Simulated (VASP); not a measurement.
Here is a VASP 6.6.1 calculation.

File INCAR:

```
SYSTEM = ZrSb4S3
PREC = Accurate ; ENCUT = 520
EDIFF = 1E-7 ; ISMEAR = 0
SIGMA = 0.1 ; LREAL = .FALSE.
LASPH = .TRUE. ; NELM = 100
ALGO = Normal ; ISIF = 2
LWAVE = .FALSE. ; LCHARG = .TRUE.
GGA = PE ; LELF = .TRUE.
LVHAR = .TRUE. ; NBANDS = 35
```

Contents of KPOINTS:

```
regular mesh
0
G
  6 6 8
  0 0 0
```

POSCAR

```
ZrSb4S3
1.0
    2.9884318453     -8.0473875179     -0.0025615381
    2.9884318453      8.0473875179     -0.0025615381
   -2.5496237263      0.0000000000      4.3818625926
Zr Sb S
1 4 3
Direct
    0.0000000000      0.0000000000      0.0000000000
    0.4011749183      0.5988250817      0.0000000000
    0.5988250817      0.4011749183      0.0000000000
    0.0000000000      0.5000000000      0.5000000000
    0.5000000000      0.0000000000      0.5000000000
    0.1557907567      0.8442092433      0.0000000000
    0.8442092433      0.1557907567      0.0000000000
    0.0000000000      0.0000000000      0.5000000000
```

Potentials or basis: VASP PAW PBE potentials, release 64 (Zr_sv, Sb, S).

The run is started by

```bash
$ cat potpaw_PBE.64/Zr_sv/POTCAR potpaw_PBE.64/Sb/POTCAR potpaw_PBE.64/S/POTCAR > POTCAR
$ mpirun -np 1 vasp_std > vasp.out
```

Q: What does it give for the band gap on the k mesh?

A: Zero (bands 25 and 26 overlap by 0.80 eV).

Q: What does it give for the pressure?

A: -0.1 GPa.

Q: Estimate the largest force.

A: 0.010 eV/Å.

Forces on the atoms (eV/Å):
```
Zr   0.000  0.000  0.000
Sb   0.000  0.000  0.000
Sb   0.000  0.000  0.000
Sb   0.000  0.000  0.000
Sb   0.000  0.000  0.000
S    0.000 -0.010  0.000
S    0.000  0.010  0.000
S    0.000  0.000  0.000
```

Caveat: spin-orbit coupling is left out, which moves the levels of the heavy elements.

Timing: a run of the PBE single point behind this (8 atoms in its input) took 17 min of wall time on one MPI rank of Intel Xeon 8481C. The host was shared with other jobs, which can slow a run.
